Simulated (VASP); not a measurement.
A run of VASP 6.6.1 is set up as follows.

The input INCAR:

```
SYSTEM = Al18H
PREC = Accurate
ENCUT = 520
EDIFF = 1E-6
ISMEAR = -1
SIGMA = 0.1
LREAL = Auto
LASPH = .TRUE.
NELM = 60
ALGO = Normal
ISIF = 2
LWAVE = .FALSE.
LCHARG = .FALSE.
GGA = PS
NBANDS = 42
```

File KPOINTS:

```
Automatic mesh
0
G
  3 2 1
  0 0 0
```

POSCAR

```
Al18H
1.0
    5.7275650000      0.0000000000      0.0000000000
    4.2956740000      7.4403250000      0.0000000000
    0.0000000000      0.0000000000     17.6765370000
Al H
18 1
Direct
    0.1666665958      0.1111111410      0.0565722234
    0.6666666831      0.1111111410      0.0565722234
    0.1666667458      0.4444444295      0.0565722234
    0.6666666585      0.4444444295      0.0565722234
    0.1666666204      0.7777778524      0.0565722234
    0.6666667077      0.7777778524      0.0565722234
   -0.1632697883      0.2174914402      0.1878744123
    0.3367241870      0.2180622486      0.1876003767
   -0.1634494383      0.5517349041      0.1864443245
    0.3342586841      0.5528458770      0.1877119370
   -0.1670835639      0.8880117468      0.1880101289
    0.3354267031      0.8872416191      0.1876190455
   -0.0060816612      0.0083710053      0.3189037536
    0.4953874592      0.0038029253      0.3207911708
   -0.0020566757      0.3365115099      0.3198013276
    0.4993754356      0.3319103668      0.3196311585
   -0.0184621809      0.6726987060      0.3174112101
    0.5073025796      0.6705104952      0.3174409105
    0.2923097227      0.6072746822      0.3688757023
```

Potentials or basis: VASP PAW PBE potentials, release 64 (Al, H).

Launch:

```sh
$ cat potpaw_PBE.64/Al/POTCAR potpaw_PBE.64/H/POTCAR > POTCAR
$ mpirun -np 1 vasp_std > vasp.out
```

Problem. What does it give for the largest force?

Solution. 0.116 eV/Å.

Problem. Estimate the band gap on the k mesh.

Solution. Zero (an odd number of electrons rules out a gap without spin polarisation).

Forces in eV/Å, atoms in the order of the input:
```
Al   0.072 -0.005 -0.072
Al  -0.068  0.009 -0.023
Al   0.067 -0.063  0.008
Al  -0.072  0.035 -0.009
Al   0.081 -0.028  0.078
Al  -0.083  0.058  0.000
Al  -0.001  0.001 -0.009
Al  -0.004  0.004 -0.001
Al   0.001 -0.003 -0.004
Al   0.002 -0.001 -0.003
Al   0.002 -0.002 -0.006
Al   0.001 -0.002  0.002
Al  -0.004 -0.002  0.007
Al   0.000  0.002  0.007
Al  -0.014  0.003  0.004
Al   0.004 -0.011 -0.001
Al   0.011  0.007  0.007
Al   0.008 -0.007  0.010
H   -0.003  0.006  0.004
```

Caveat: the k points lie up to 0.42 Å⁻¹ apart, too coarse for converged energies and pressures of a metal; there is no dipole correction, which matters where the two faces differ; the PAW data sets were made with another functional, which shifts forces and pressure a little.

Timing: the PBEsol single point behind this (19 atoms in its input) needed 4.4 min on one MPI rank of Intel Xeon Platinum 8375C (Ice Lake). The host was shared, so the time is rough.
